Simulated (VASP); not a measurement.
# Ho2O (P4_2/nmc) in VASP: further runs, part 2 of 2

VASP 6.6.1. Earlier steps stand in the parts before.

## (3) Single point, PBE

This run uses another cell than the first one: it holds 12 atoms, not 6.

INCAR reads:

```
SYSTEM = Ho2O
PREC = Accurate
ENCUT = 600
EDIFF = 1E-6
ISMEAR = 0
SIGMA = 0.2
LREAL = .FALSE.
LASPH = .TRUE.
NELM = 200
ALGO = Normal
ISIF = 2
LWAVE = .FALSE.
LCHARG = .FALSE.
GGA = PE
NBANDS = 60
GGA_COMPAT = .FALSE.
LMAXMIX = 6
```

KPOINTS reads:

```
regular mesh
0
G
  6 6 1
  0 0 0
```

POSCAR reads:

```
Ho2O
1.0
    3.7097642859      0.0000000000      0.0000000000
    0.0000000000      3.7097642859      0.0000000000
    0.0000000000      0.0000000000     20.8914188485
Ho O
8 4
Direct
    0.5000000000      0.0000000000      0.0571173586
    0.5000000000      0.0000000000      0.5571173586
    0.5000000000      0.0000000000      0.3071173586
    0.5000000000      0.0000000000      0.8071173586
    0.0000000000      0.5000000000      0.1928826414
    0.0000000000      0.5000000000      0.6928826414
    0.0000000000      0.5000000000      0.4428826414
    0.0000000000      0.5000000000      0.9428826414
    0.0000000000      0.0000000000      0.2500000000
    0.0000000000      0.0000000000      0.7500000000
    0.5000000000      0.5000000000      0.0000000000
    0.5000000000      0.5000000000      0.5000000000
```

Potentials or basis: VASP PAW PBE potentials, release 64 (Ho_3, O), 4f in core.

Launch:

```sh
> cat potpaw_PBE.64/Ho_3/POTCAR potpaw_PBE.64/O/POTCAR > POTCAR
> mpirun -np 1 vasp_std > vasp.out
```

OUTCAR:

```text
SYSTEM = Ho2O
   PREC = Accurate
   ENCUT = 600
   EDIFF = 1E-6
   ISMEAR = 0
   LREAL = .FALSE.
   LASPH = .TRUE.
   NELM = 200
   ISIF = 2
   GGA = PE

 ion  position               nearest neighbor table
   1  0.500  0.000  0.057-  11 2.21  11 2.21   8 3.55   8 3.55   8 3.55   8 3.55
   2  0.500  0.000  0.557-  12 2.21  12 2.21   7 3.55   7 3.55   7 3.55   7 3.55
   3  0.500  0.000  0.307-   9 2.21   9 2.21   5 3.55   5 3.55   5 3.55   5 3.55
   4  0.500  0.000  0.807-  10 2.21  10 2.21   6 3.55   6 3.55   6 3.55   6 3.55
   5  0.000  0.500  0.193-   9 2.21   9 2.21   3 3.55   3 3.55   3 3.55   3 3.55
   6  0.000  0.500  0.693-  10 2.21  10 2.21   4 3.55   4 3.55   4 3.55   4 3.55
   7  0.000  0.500  0.443-  12 2.21  12 2.21   2 3.55   2 3.55   2 3.55   2 3.55
   8  0.000  0.500  0.943-  11 2.21  11 2.21   1 3.55   1 3.55   1 3.55   1 3.55
   9  0.000  0.000  0.250-   3 2.21   5 2.21   5 2.21   3 2.21
  10  0.000  0.000  0.750-   4 2.21   6 2.21   6 2.21   4 2.21
  11  0.500  0.500  0.000-   1 2.21   8 2.21   1 2.21   8 2.21
  12  0.500  0.500  0.500-   2 2.21   7 2.21   2 2.21   7 2.21
[... 7 lines left out ...]
 A1 = (   3.7097642859,   0.0000000000,   0.0000000000)
 A2 = (   0.0000000000,   3.7097642859,   0.0000000000)
[... 830 lines left out ...]

------------------------ aborting loop because EDIFF is reached ----------------------------------------

  FORCE on cell =-STRESS in cart. coord.  units (eV):
  Direction    XX          YY          ZZ          XY          YZ          ZX
  --------------------------------------------------------------------------------------
  -------------------------------------------------------------------------------------
  Total        1.8192221      1.8192221      1.5132126      0.0000000      0.0000000      0.0000000
  in kB       10.1376139     10.1376139      8.4323762      0.0000000      0.0000000      0.0000000
  external PRESSURE =       9.5692013 kB  Pullay stress =       0.0000000 kB

 VOLUME and BASIS-vectors are now :
 -----------------------------------------------------------------------------
  energy-cutoff  :      600.00
  volume of cell :      287.52
      direct lattice vectors                 reciprocal lattice vectors
     3.709764286  0.000000000  0.000000000     0.269558905  0.000000000  0.000000000
     0.000000000  3.709764286  0.000000000     0.000000000  0.269558905  0.000000000
     0.000000000  0.000000000 20.891418848     0.000000000  0.000000000  0.047866543

 POSITION                                       TOTAL-FORCE (eV/Angst)
 -----------------------------------------------------------------------------------
      1.85488      0.00000      1.19326        -0.000000      0.000000      0.119418
      1.85488      0.00000     11.63897        -0.000000      0.000000      0.119418
      1.85488      0.00000      6.41612         0.000000     -0.000000      0.119418
      1.85488      0.00000     16.86183         0.000000     -0.000000      0.119418
      0.00000      1.85488      4.02959         0.000000     -0.000000     -0.119418
      0.00000      1.85488     14.47530         0.000000     -0.000000     -0.119418
      0.00000      1.85488      9.25245         0.000000      0.000000     -0.119418
      0.00000      1.85488     19.69816        -0.000000      0.000000     -0.119418
      0.00000      0.00000      5.22285        -0.000000     -0.000000      0.000000
      0.00000      0.00000     15.66856         0.000000      0.000000      0.000000
      1.85488      1.85488      0.00000        -0.000000     -0.000000      0.000000
      1.85488      1.85488     10.44571         0.000000      0.000000      0.000000
 -----------------------------------------------------------------------------------
    total drift:                                0.000000      0.000000      0.000000

  FREE ENERGIE OF THE ION-ELECTRON SYSTEM (eV)
  ---------------------------------------------------
  free  energy   TOTEN  =       -79.0281400907 eV

  energy  without entropy=      -78.8410321194  energy(sigma->0) =      -78.93458611
```

stdout:

```text
POSCAR found type information on POSCAR HoO
 POSCAR found :  2 types and      12 ions
 scaLAPACK will be used
 LDA part: xc-table for (Slater+PW92), standard interpolation
 POSCAR, INCAR and KPOINTS ok, starting setup
 FFT: planning ... GRIDC
 FFT: planning ... GRID_SOFT
 FFT: planning ... GRID
 WAVECAR not read
 entering main loop
```

Wall time 2.8 min (1 thread of AMD EPYC 9R45 (Zen 5), shared host); peak memory 0.43 GiB.

Results:

| Property | Result |
| --- | --- |
| Free energy | -79.0281 eV |
| Pressure | 1.0 GPa |
| Largest force | 0.119 eV/Å |
| Band gap on the k mesh | zero (bands 48 and 49 overlap by 0.11 eV) |

Forces on the atoms (eV/Å):
```
Ho   0.000  0.000  0.119
Ho   0.000  0.000  0.119
Ho   0.000  0.000  0.119
Ho   0.000  0.000  0.119
Ho   0.000  0.000 -0.119
Ho   0.000  0.000 -0.119
Ho   0.000  0.000 -0.119
Ho   0.000  0.000 -0.119
O    0.000  0.000  0.000
O    0.000  0.000  0.000
O    0.000  0.000  0.000
O    0.000  0.000  0.000
```

Stress tensor (GPa, compression positive):
```
1.01 0.00 0.00
0.00 1.01 0.00
0.00 0.00 0.84
```

Levels at points of the mesh, in eV from the Fermi level:
```
           k point  band 44  band 45  band 46  band 47  band 48  band 49  band 50  band 51  band 52  band 53
(0.00, 0.00, 0.00)    -2.31    -2.16    -1.12    -1.12    -0.82     0.67     0.67     0.72     1.21     1.36
(0.50, 0.00, 0.00)    -1.56    -0.83    -0.83    -0.70    -0.70     0.31     0.31     0.46     0.46     1.67
(0.50, 0.50, 0.00)    -0.61    -0.04    -0.04     0.08     0.08     0.08     0.08     0.24     0.24     0.29
```

Caveat: spin-orbit coupling is left out, which moves the levels of the heavy elements; the 4f electrons are frozen in the core, so they carry no moment and show no levels; the run has no spin polarisation.
